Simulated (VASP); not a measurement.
LiHF2, 16 atoms in the cell. The typed cell holds 16 atoms: a = 5.545 Å, b = 5.545 Å, c = 5.545 Å, α = 64.13°, β = 64.13°, γ = 64.13°.  This cell differs from its parent crystal: dynamics (nvt langevin) at 450 K, volume x 1.01, from the last frame before.

| Property | Result |
| --- | --- |
| Program | VASP 6.6.1 |
| Task | single point |
| Functional | PBEsol |
| Potentials or basis | VASP PAW PBE potentials, release 64 (Li_sv, H, F) |
| Cutoff | 520 eV |
| k mesh | 3 × 3 × 3 |
| Occupations | fermi-dirac, width 0.0388 eV |
| Spin | no spin polarisation |
| Dipole correction | no |
| Further INCAR settings | LREAL = Auto; ALGO = Normal; EDIFF = 1e-06; NBANDS = 50 |

Potentials or basis: VASP PAW PBE potentials, release 64 (Li_sv, H, F).

Run with:

```bash
$ cat potpaw_PBE.64/Li_sv/POTCAR potpaw_PBE.64/H/POTCAR potpaw_PBE.64/F/POTCAR > POTCAR
$ mpirun -np 1 vasp_std > vasp.out
```

Hardware: 1 thread of Intel(R) Xeon(R) Platinum 8259CL CPU @ 2.50GHz (Skylake/Cascade Lake), on a shared host.

Problem. How long does it take, and how much memory?

Solution. Run time: 2.9 min on 1 thread of Intel(R) Xeon(R) Platinum 8259CL CPU @ 2.50GHz (Skylake/Cascade Lake) (shared host), peak memory 0.27 GiB. Counts: scf iterations 15, k points 14.
